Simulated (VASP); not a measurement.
Here is a VASP 6.6.1 calculation.

Contents of INCAR:

```
SYSTEM = CdS
  PREC = Accurate
  ENCUT = 600
  EDIFF = 1E-8
  ISMEAR = 0
  SIGMA = 0.01
  LREAL = .False.
  LASPH = .True.
  NELM = 80
  ALGO = Normal
  ISIF = 3
  LWAVE = .False.
  LCHARG = .False.
  GGA = PS
  IBRION = 6
  NFREE = 2
  POTIM = 0.015
  NSW = 1
```

Contents of KPOINTS:

```
regular mesh
0
Gamma
  6 6 6
  0 0 0
```

The input POSCAR:

```
CdS
1.0
    0.0000000000      2.8970028734      2.8970028734
    2.8970028734      0.0000000000      2.8970028734
    2.8970028734      2.8970028734      0.0000000000
Cd S
1 1
Direct
    0.0000000000      0.0000000000      0.0000000000
    0.7500000000      0.7500000000      0.7500000000
```

Potentials or basis: VASP PAW PBE potentials, release 64 (Cd, S).

The run is started by

```bash
$ cat potpaw_PBE.64/Cd/POTCAR potpaw_PBE.64/S/POTCAR > POTCAR
$ mpirun -np 1 vasp_std > vasp.out
```

Q: What does it give for the elastic constants C11, C12, C44?

A: 80, 62, 25 GPa.

Q: Predict the Voigt bulk modulus.

A: 68 GPa.

Q: Predict the highest phonon frequency at Γ, LO-TO splitting left out.

A: 243 cm⁻¹.

Clamped-ion elastic tensor (GPa):
```
80 62 62  0  0  0
62 80 62  0  0  0
62 62 80  0  0  0
 0  0  0 58  0  0
 0  0  0  0 58  0
 0  0  0  0  0 58
```

Note on the elastic constants: the cell is under a pressure of 1.4 GPa, the mean of the first three numbers on OUTCAR's first "in kB" line. VASP's IBRION = 6 tables leave the pressure out of the nine constants of the upper-left block (C11, C12, …, C33). This is a convention, and it matters only for a stressed cell: the moduli and the test of stability need the slopes of stress against strain, which include it. So 1.4 GPa was added to those nine, and the others, such as C44, are unchanged. That makes C11 80 GPa in place of 78, and the Voigt bulk modulus 68 GPa in place of 66.

Caveat: the cell is under stress, which shifts elastic constants; the PAW data sets were made with another functional, which shifts forces and pressure a little.

Cost: the PBEsol elastic-constant run behind this (2 atoms in its input) took 8.4 min of wall time on one MPI rank of Intel Xeon 8259CL. The host was shared with other jobs, which can slow a run.
